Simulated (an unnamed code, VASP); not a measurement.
# Ti3Al: VASP beside the unnamed code

INCAR

```
SYSTEM = Ti3Al
ALGO = Fast
EDIFF = 1E-6
ENCUT = 520
GGA = PS
ISIF = 2
ISMEAR = 0
LASPH = .True.
LCHARG = .False.
LREAL = .False.
LWAVE = .False.
NBANDS = 28
NELM = 100
PREC = Accurate
SIGMA = 0.15
```

File KPOINTS:

```
k-points
0
Gamma
  15 15 6
  0 0 0
```

POSCAR

```
Ti3Al
1.0
    2.8954756449      0.0000000000      0.0000000000
   -1.4477378224      2.5075554645      0.0000000000
    0.0000000000      0.0000000000      9.1383350122
Ti Al
3 1
Direct
    0.6666666667      0.3333333333      0.0000000000
    0.3333333333      0.6666666667      0.7566446634
    0.3333333333      0.6666666667      0.2433553366
    0.6666666667      0.3333333333      0.5000000000
```

Input for the unnamed code:

```yaml
crystal:
  lattice:
    - [2.8954756449, 0.0, 0.0]
    - [-1.4477378224, 2.5075554645, 0.0]
    - [0.0, 0.0, 9.1383350122]
  atoms:
    - { symbol: Ti, position: [0.6666666667, 0.3333333333, 0.0] }
    - { symbol: Ti, position: [0.3333333333, 0.6666666667, 0.7566446634] }
    - { symbol: Ti, position: [0.3333333333, 0.6666666667, 0.2433553366] }
    - { symbol: Al, position: [0.6666666667, 0.3333333333, 0.5] }
basis:
  ecutwfc: 520.0
kpoints:
  mp_grid: { grid: [15, 15, 6] }
hamiltonian:
  xc: pbesol
  pseudopotentials: { kind: paw, paw: { folder: soft_1 } }
scf:
  occupations: { method: gaussian, width: 0.15 }
output:
  forces: true
  stress: true
  eigenvalues: true
```

Alike in both runs: task single point; functional PBEsol; k mesh 15 × 15 × 6; occupations gaussian, width 0.15 eV; no spin polarisation.

|  | VASP | unnamed code |
| --- | --- | --- |
| version | VASP 6.6.1 | unnamed code |
| potentials or method | VASP PAW PBE potentials, release 64 (Ti_sv, Al) | scalar-relativistic, plane waves, PAW |
| plane-wave cutoff (eV) | 520 | 520 |
| valence electrons in the cell | 39 | 39 |

```tsv
	VASP	unnamed code	unnamed code less VASP
gap on the k mesh at the Fermi level (eV)	none	none	-
pressure (GPa)	0.1	0.3	+0.24
traceless stress, the component that is largest in VASP (GPa)	-0.30	-0.34	-0.047
rms of the force components (eV/Å)	0.168	0.174	+0.0060
```

VASP's potentials were made for PBE, not for PBEsol, and the unnamed code warns of the same on its side. Atom by atom the forces differ by 0.006 eV/Å (rms over components). A gap of «none» marks a metal or a gap that the smearing closes. With one functional, cell and mesh, what is left measures potentials, basis and numerics.

Time and hardware:

- unnamed code: 25 s of wall time on 2 threads of an Arm Neoverse N1, started by `dft run input.yaml --threads 2 --pin off --max-ram 4096MiB --backend cpu --events-out ev --progress --plain --runs-dir out`.

Each time is that of a single run on a host shared with other jobs, which can slow it. A run may also have computed things that aren't shown. The unnamed code was a development build. These times show the scale of the cost.
